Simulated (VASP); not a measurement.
Crystal: LiNbO3.

```
CELL_PARAMETERS angstrom
3.93317 0.00000 0.00000
0.00000 3.93317 0.00000
0.00000 0.00000 3.93317
ATOMIC_POSITIONS crystal
Li 0.00000 0.00000 0.00000
Nb 0.50000 0.50000 0.50000
O 0.50000 0.50000 0.00000
O 0.50000 0.00000 0.50000
O 0.00000 0.50000 0.50000
```

Program: VASP 6.6.1. Alike in all runs: task single point; no spin polarisation; cell as given; k mesh 4 × 4 × 4; smearing gaussian 0.01 eV.

Order these runs on this cell by their pressure, lowest first.
A. level PBE; potentials or basis VASP PAW PBE potentials, release 64 (Li_sv, Nb_sv, O); cutoff (eV) 750
B. level r2SCAN; potentials or basis VASP PAW PBE potentials, release 64 (Li_sv, Nb_sv, O); cutoff (eV) 830
C. level LDA; potentials or basis VASP PAW LDA potentials, release 64 (Li_sv, Nb_sv, O); cutoff (eV) 750

C (-5.0 GPa), B (-0.2 GPa), A (2.9 GPa).

Caveats: the cell stands under tension (at least some runs); the PAW data sets were made with another functional, which shifts forces and pressure a little (at least some runs).

Wall time of the runs with 5 atoms in the input: LDA single point, 14 s; PBE single point, 16 s; r2SCAN single point, 77 s. They ran on one MPI rank of Intel Xeon Platinum 8488C (Sapphire Rapids). The times give a sense of scale, and aren't a controlled comparison. The hosts were shared with other jobs.
